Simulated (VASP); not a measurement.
# CrC2 (P6_3/mmc) in VASP: relaxation of cell and atoms with PBE

Aim: the relaxation of cell and atoms of CrC2 with PBE.

Everything below comes from runs of VASP 6.6.1. Logs are shortened: lines on timing, memory, paths and dates and some standing lists are left out, and cuts for length are marked.

## Step 1: The cell of the first run

It takes space group P6_3/mmc (No. 194, hexagonal). Conventional cell: a = 2.588 Å, b = 2.588 Å, c = 15.700 Å, α = 90.00°, β = 90.00°, γ = 120.00°. Cr (site symmetry 3m) has 10 C at 2.02 to 2.68 Å and 6 Cr at 2.59 Å within 2.7 Å. C (site symmetry -6m2) has 3 C at 1.49 Å within 2.0 Å. C (site symmetry -6m2) has 3 C at 1.49 Å within 2.0 Å. Within 2.2 Å of C (site symmetry 3m) lie 3 C at 1.63 Å and 4 Cr at 2.02 to 2.03 Å.

## Step 2: Relaxation of cell and atoms, PBE

Contents of INCAR:

```
  PREC = Accurate
  ENCUT = 600
  EDIFF = 1E-7
  ISMEAR = 0
  SIGMA = 0.1
  LREAL = F
  LASPH = T
  NELM = 120
  ALGO = Normal
  ISIF = 3
  LWAVE = F
  LCHARG = F
  GGA = PE
  IBRION = 2
  NSW = 100
  EDIFFG = -0.01
  GGA_COMPAT = F
  NELMIN = 4
```

Contents of KPOINTS:

```
Automatic mesh
0
Gamma
  12 12 2
```

Contents of POSCAR:

```
CrC2
1.0
    2.5880520165      0.0000000000      0.0000000000
   -1.2940260083      2.2413187926      0.0000000000
    0.0000000000      0.0000000000     15.6997479366
Cr C
4 8
Direct
    0.6666666667      0.3333333333      0.8919676354
    0.3333333333      0.6666666667      0.1080323646
    0.3333333333      0.6666666667      0.3919676354
    0.6666666667      0.3333333333      0.6080323646
    0.0000000000      0.0000000000      0.7500000000
    0.3333333333      0.6666666667      0.7500000000
    0.6666666667      0.3333333333      0.0210680076
    0.3333333333      0.6666666667      0.9789319924
    0.3333333333      0.6666666667      0.5210680076
    0.6666666667      0.3333333333      0.4789319924
    0.0000000000      0.0000000000      0.2500000000
    0.6666666667      0.3333333333      0.2500000000
```

Potentials or basis: VASP PAW PBE potentials, release 64 (Cr_pv, C).

On the command line:

```
$ cat potpaw_PBE.64/Cr_pv/POTCAR potpaw_PBE.64/C/POTCAR > POTCAR
$ mpirun -np 1 vasp_std > vasp.out
```

OUTCAR:

```text
PREC = Accurate
   ENCUT = 600
   EDIFF = 1E-7
   ISMEAR = 0
   LREAL = F
   LASPH = T
   NELM = 120
   ISIF = 3
   GGA = PE
   IBRION = 2
   NSW = 100
   EDIFFG = -0.01
   NELMIN = 4

 ion  position               nearest neighbor table
   1  0.667  0.333  0.892-   8 2.02   8 2.02   8 2.02   7 2.03
   2  0.333  0.667  0.108-   7 2.02   7 2.02   7 2.02   8 2.03
   3  0.333  0.667  0.392-  10 2.02  10 2.02  10 2.02   9 2.03
   4  0.667  0.333  0.608-   9 2.02   9 2.02   9 2.02  10 2.03
   5  0.000  0.000  0.750-   6 1.49   6 1.49   6 1.49
   6  0.333  0.667  0.750-   5 1.49   5 1.49   5 1.49
   7  0.667  0.333  0.021-   8 1.63   8 1.63   8 1.63   2 2.02   2 2.02   2 2.02   1 2.03
   8  0.333  0.667  0.979-   7 1.63   7 1.63   7 1.63   1 2.02   1 2.02   1 2.02   2 2.03
   9  0.333  0.667  0.521-  10 1.63  10 1.63  10 1.63   4 2.02   4 2.02   4 2.02   3 2.03
  10  0.667  0.333  0.479-   9 1.63   9 1.63   9 1.63   3 2.02   3 2.02   3 2.02   4 2.03
  11  0.000  0.000  0.250-  12 1.49  12 1.49  12 1.49
  12  0.667  0.333  0.250-  11 1.49  11 1.49  11 1.49

  LATTYP: Found a hexagonal cell.
 ALAT       =     2.5880520165
 C/A-ratio  =     6.0662412643

  Lattice vectors:

 A1 = (   2.5880520165,   0.0000000000,   0.0000000000)
 A2 = (  -1.2940260083,   2.2413187926,   0.0000000000)
 A3 = (   0.0000000000,   0.0000000000,  15.6997479366)

Analysis of symmetry for initial positions (statically):
=====================================================================
 Subroutine PRICEL returns:
 Original cell was already a primitive cell.

 Routine SETGRP: Setting up the symmetry group for a
 hexagonal supercell.

 Subroutine GETGRP returns: Found 24 space group operations
 (whereof 12 operations were pure point group operations)
 out of a pool of 24 trial point group operations.

The static configuration has the point symmetry D_3d.
 The point group associated with its full space group is D_6h.

Analysis of symmetry for dynamics (positions and initial velocities):
=====================================================================
 Subroutine PRICEL returns:
 Original cell was already a primitive cell.

 Routine SETGRP: Setting up the symmetry group for a
 hexagonal supercell.

 Subroutine GETGRP returns: Found 24 space group operations
 (whereof 12 operations were pure point group operations)
 out of a pool of 24 trial point group operations.

The dynamic configuration has the point symmetry D_3d.
 The point group associated with its full space group is D_6h.

 Subroutine INISYM returns: Found 24 space group operations
 (whereof 12 operations are pure point group operations),
 and found     1 'primitive' translations

----------------------------------------------------------------------------------------

                                     Primitive cell

  volume of cell :      91.0687

  direct lattice vectors                    reciprocal lattice vectors
     2.588052016  0.000000000  0.000000000     0.386390997  0.223082946  0.000000000
    -1.294026008  2.241318793  0.000000000     0.000000000  0.446165893  0.000000000
     0.000000000  0.000000000 15.699747937     0.000000000  0.000000000  0.063695290

  length of vectors
     2.588052016  2.588052017 15.699747937     0.446165893  0.446165893  0.063695290

  position of ions in fractional coordinates (direct lattice)
     0.666666667  0.333333333  0.891967635
     0.333333333  0.666666667  0.108032365
     0.333333333  0.666666667  0.391967635
     0.666666667  0.333333333  0.608032365
     0.000000000  0.000000000  0.750000000
     0.333333333  0.666666667  0.750000000
     0.666666667  0.333333333  0.021068008
     0.333333333  0.666666667  0.978931992
     0.333333333  0.666666667  0.521068008
     0.666666667  0.333333333  0.478931992
     0.000000000  0.000000000  0.250000000
     0.666666667  0.333333333  0.250000000

  ion indices of the primitive-cell ions
   primitive index   ion index
                 1           1
                 2           2
                 3           3
                 4           4
                 5           5
                 6           6
                 7           7
                 8           8
                 9           9
                10          10
                11          11
                12          12

----------------------------------------------------------------------------------------

 KPOINTS: Automatic mesh

Automatic generation of k-mesh.
 Grid dimensions read from file:
 generate k-points for:   12   12    2

 Generating k-lattice:

  Cartesian coordinates                     Fractional coordinates (reciprocal lattice)
     0.032199250  0.018590246  0.000000000     0.083333333  0.000000000  0.000000000
     0.000000000  0.037180491  0.000000000     0.000000000  0.083333333  0.000000000
     0.000000000  0.000000000  0.031847645     0.000000000  0.000000000  0.500000000

  Length of vectors
     0.037180491  0.037180491  0.031847645

  Shift w.r.t. Gamma in fractional coordinates (k-lattice)
     0.000000000  0.000000000  0.000000000

 Subroutine IBZKPT returns following result:
 ===========================================

 Found     38 irreducible k-points:

 Following reciprocal coordinates:
            Coordinates               Weight
  0.000000  0.000000  0.000000      1.000000
  0.083333  0.000000  0.000000      6.000000
  0.166667  0.000000  0.000000      6.000000
  0.250000  0.000000  0.000000      6.000000
  0.333333  0.000000  0.000000      6.000000
  0.416667  0.000000  0.000000      6.000000
[... 16 lines left out ...]
  0.250000  0.000000  0.500000      6.000000
  0.333333  0.000000  0.500000      6.000000
 [... further k-points ...]
   k-points           NKPTS =     38   k-points in BZ     NKDIM =     38   number of bands    NBANDS=     48
   number of dos      NEDOS =    301   number of ions     NIONS =     12
   total plane-waves  NPLWV =  72576
   dimension x,y,z NGX =    24 NGY =   24 NGZ =  126
   dimension x,y,z NGXF=    48 NGYF=   48 NGZF=  252
   ions per type =               4   8
   NGX,Y,Z   is equivalent  to a cutoff of  15.42, 15.42, 13.34 a.u.
   NGXF,Y,Z  is equivalent  to a cutoff of  30.83, 30.83, 26.68 a.u.
 SYSTEM =  unknown system
   PREC   = accura    normal or accurate (medium, high low for compatibility)
   ISTART =      0    job   : 0-new  1-cont  2-samecut
   ICHARG =      2    charge: 1-file 2-atom 10-const
   ISPIN  =      1    spin polarized calculation?
   LNONCOLLINEAR =      F non collinear calculations
   LSORBIT =      F    spin-orbit coupling
   LASPH  =      T    aspherical Exc in radial PAW
   ENCUT  =  600.0 eV  44.10 Ry    6.64 a.u.   5.17  5.17 31.36*2*pi/ulx,y,z
   NELM   =    120;   NELMIN=  4; NELMDL= -5     # of ELM steps
   EDIFF  = 0.1E-06   stopping-criterion for ELM
   LREAL  =      F    real-space projection
   EDIFFG = -.1E-01   stopping-criterion for IOM
   NSW    =    100    number of steps for IOM
   IBRION =      2    ionic relax: 0-MD 1-quasi-New 2-CG
   NFREE  =      1    steps in history (QN), initial steepest desc. (CG)
   ISIF   =      3    stress and relaxation
   ISYM   =      2    0-nonsym 1-usesym 2-fastsym
   POTIM  = 0.5000    time-step for ionic-motion
   TEBEG  =    0.0;   TEEND  =   0.0 temperature during run
   PSTRESS=    0.0 pullay stress
   NELECT =      80.0000    total number of electrons
   NUPDOWN=      -1.0000    fix difference up-down
   EMIN   =  10.00;   EMAX   =-10.00  energy-range for DOS
   EFERMI =   0.00;   METHOD = LEGACY
   ISMEAR =     0;   SIGMA  =   0.10  broadening in eV -4-tet -1-fermi 0-gaus
   EFERMI_NEDOS =   21; number of points for ismear=-14 and -15
   IALGO  =     38    algorithm
   IMIX   =      4    mixing-type and parameters
     AMIX     =   0.40;   BMIX     =  1.00
     AMIX_MAG =   1.60;   BMIX_MAG =  1.00
  volume/ion in A,a.u.               =       7.59        51.21
  Fermi-wavevector in a.u.,A,eV,Ry     =   1.567888  2.962879 33.446835  2.458273
  Thomas-Fermi vector in A             =   2.670001
   LORBIT       =      0    0 simple, 1 ext, 2 COOP (PROOUT), +10 PAW based schemes
   GGA     = PE    functional components
   LHFCALC =     F    Hartree Fock is set to
   AEXX    =    0.0000 exact exchange contribution
   IVDW    =     0    specifies the selected vdW correction
   LEPSILON=     F    determine dielectric tensor
   LRPA    =     F    only Hartree local field effects (RPA)
 conjugate gradient relaxation of ions
 non-spin polarized calculation
 Gauss-broadening in eV      SIGMA  =   0.10
  energy-cutoff  :      600.00
  volume of cell :       91.07
 maximum number of plane-waves:      3064
 NGX is ok and might be reduce to    24

--------------------------------------- Ionic step        1  -------------------------------------------

 number of electron      80.0000005 magnetization

 Free energy of the ion-electron system (eV)
  ---------------------------------------------------
  ext. energy  EPLUGINS =         0.00000000
  ---------------------------------------------------
  free energy    TOTEN  =      -103.47877964 eV

  energy without entropy =     -103.46231478  energy(sigma->0) =     -103.47054721

------------------------ aborting loop because EDIFF is reached ----------------------------------------

  FORCE on cell =-STRESS in cart. coord.  units (eV):
  Direction    XX          YY          ZZ          XY          YZ          ZX
  --------------------------------------------------------------------------------------
  -------------------------------------------------------------------------------------
  Total       -0.1157905     -0.1157905      0.4841414      0.0000000      0.0000000     -0.0000000
  in kB       -2.0371089     -2.0371089      8.5175259      0.0000000      0.0000000     -0.0000000
  external PRESSURE =       1.4811027 kB  Pullay stress =       0.0000000 kB
[... 169 lines left out ...]
  energy  without entropy=     -103.4627727370  energy(sigma->0) =     -103.47112170

--------------------------------------- Ionic step        5  -------------------------------------------

 number of electron      80.0000003 magnetization

 Free energy of the ion-electron system (eV)
  ---------------------------------------------------
  ext. energy  EPLUGINS =         0.00000000
  ---------------------------------------------------
  free energy    TOTEN  =      -103.47947854 eV

  energy without entropy =     -103.46275065  energy(sigma->0) =     -103.47111459

 E-fermi :  11.5707     XC(G=0): -13.5068

 val. band max:       11.5651726448   @ k =   0.0833   0.0833   0.0000
 cond. band min:      11.5754304943   @ k =   0.5000   0.0000   0.5000
 fundamental gap:      0.0102578495
 Fermi energy:        11.5707234247

 k-point     1 :       0.0000    0.0000    0.0000
  band No.  band energies     occupation
      1     -31.8869      2.00000
      2     -31.8858      2.00000
      3     -31.8534      2.00000
      4     -31.8522      2.00000
      5     -31.2101      2.00000
      6     -31.2101      2.00000
[... 1213 lines left out ...]
     47      13.3998      0.00000
     48      13.3998      0.00000

 [... further k-points ...]

------------------------ aborting loop because EDIFF is reached ----------------------------------------

  FORCE on cell =-STRESS in cart. coord.  units (eV):
  Direction    XX          YY          ZZ          XY          YZ          ZX
  --------------------------------------------------------------------------------------
  -------------------------------------------------------------------------------------
  Total        0.1118595      0.1118595      0.0685839     -0.0000000      0.0000000     -0.0000000
  in kB        1.9662507      1.9662507      1.2055583     -0.0000000      0.0000000     -0.0000000
  external PRESSURE =       1.7126865 kB  Pullay stress =       0.0000000 kB
[... 27 lines left out ...]
  FREE ENERGIE OF THE ION-ELECTRON SYSTEM (eV)
  ---------------------------------------------------
  free  energy   TOTEN  =      -103.4794785361 eV

  energy  without entropy=     -103.4627506495  energy(sigma->0) =     -103.47111459

 reached required accuracy - stopping structural energy minimisation
```

Run time: 10 min. Hardware: 1 thread of Oxide Virtual Turin-like, shared host; peak memory 0.32 GiB.

Results:

```yaml
Free_energy: -103.4795 eV
Relaxed_volume: 7.60 Å³/atom
Relaxed_cell: a = 2.586 Å, b = 2.586 Å, c = 15.738 Å, α = 90.00°, β = 90.00°, γ = 120.00°
Space_group_after_relaxing_to_0.1_Å: P6_3/mmc (No. 194)
Energy_gained_by_relaxing: 0.1 meV/atom
Ionic_steps: 5
Pressure_after_relaxing: 0.2 GPa
Largest_force_after_relaxing: 0.007 eV/Å
Band_gap_on_the_k_mesh: zero (bands 40 and 41 overlap by 0.49 eV)
```

Forces in eV/Å, atoms in the order of the input:
```
Cr   0.000  0.000  0.007
Cr   0.000  0.000 -0.007
Cr   0.000  0.000  0.007
Cr   0.000  0.000 -0.007
C    0.000  0.000  0.000
C    0.000  0.000  0.000
C    0.000  0.000 -0.001
C    0.000  0.000  0.001
C    0.000  0.000 -0.001
C    0.000  0.000  0.001
C    0.000  0.000  0.000
C    0.000  0.000  0.000
```

Stress tensor (GPa, compression positive):
```
0.20 0.00 0.00
0.00 0.20 0.00
0.00 0.00 0.12
```

Step by step:
```csv
step,energy change (eV),largest force (eV/Å),pressure (GPa),volume (Å³)
1,0.0000,0.0171,0.15,91.07
2,-0.0004,0.0441,-0.10,91.16
3,-0.0005,0.0367,-0.05,91.14
4,-0.0007,0.0101,0.14,91.15
5,-0.0007,0.0072,0.17,91.15
```

Final structure:
```yaml
crystal:
  lattice:
    - [2.58600, 0.00000, 0.00000]
    - [-1.29300, 2.23954, 0.00000]
    - [0.00000, 0.00000, 15.73832]
  atoms:
    - { symbol: Cr, position: [0.66667, 0.33333, 0.89200] }
    - { symbol: Cr, position: [0.33333, 0.66667, 0.10800] }
    - { symbol: Cr, position: [0.33333, 0.66667, 0.39200] }
    - { symbol: Cr, position: [0.66667, 0.33333, 0.60800] }
    - { symbol: C, position: [0.00000, 0.00000, 0.75000] }
    - { symbol: C, position: [0.33333, 0.66667, 0.75000] }
    - { symbol: C, position: [0.66667, 0.33333, 0.02092] }
    - { symbol: C, position: [0.33333, 0.66667, 0.97908] }
    - { symbol: C, position: [0.33333, 0.66667, 0.52092] }
    - { symbol: C, position: [0.66667, 0.33333, 0.47908] }
    - { symbol: C, position: [0.00000, 0.00000, 0.25000] }
    - { symbol: C, position: [0.66667, 0.33333, 0.25000] }
```

Caveat: the run has no spin polarisation. Spin polarisation is off, so any magnetic state and its effect on volume and gap are missing.
